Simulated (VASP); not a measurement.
NaCdBr3:

```
CELL_PARAMETERS angstrom
5.46407 0.00000 0.00000
0.00000 5.46407 0.00000
0.00000 0.00000 5.46407
ATOMIC_POSITIONS crystal
Na 0.00000 0.00000 0.00000
Cd 0.50000 0.50000 0.50000
Br 0.50000 0.50000 0.00000
Br 0.50000 0.00000 0.50000
Br 0.00000 0.50000 0.50000
```

Base run:

- Program: VASP 6.6.1
- Functional: LDA
- Potentials or basis: VASP PAW LDA potentials, release 64 (Na_pv, Cd, Br)
- Cutoff: 500 eV
- k mesh: 4 × 4 × 4
- Occupations: gaussian, width 0.01 eV
- Spin: no spin polarisation

Its results: band gap on the k mesh 0.58 eV (least direct gap 1.14 eV); pressure -1.9 GPa.

Q: The run is repeated on the same cell with these changes: functional from LDA to PBE; potentials or basis from VASP PAW LDA potentials, release 64 (Na_pv, Cd, Br) to VASP PAW PBE potentials, release 64 (Na_pv, Cd, Br). What comes out?

A: Band gap on the k mesh 0.84 eV (least direct gap 1.40 eV); pressure 0.9 GPa.

Caveats: semilocal functionals underestimate gaps, and a narrow one can read as zero (at least some runs).

A k mesh can miss the band edges.

Wall-clock times with 5 atoms in the input: LDA single point, 19 s; PBE single point, 42 s. They ran on one MPI rank of Intel Xeon 8481C. Launch command: `mpirun -np 1 vasp_std > vasp.out`. This isn't a like-for-like benchmark. The hosts were shared with other jobs, which can slow a run.
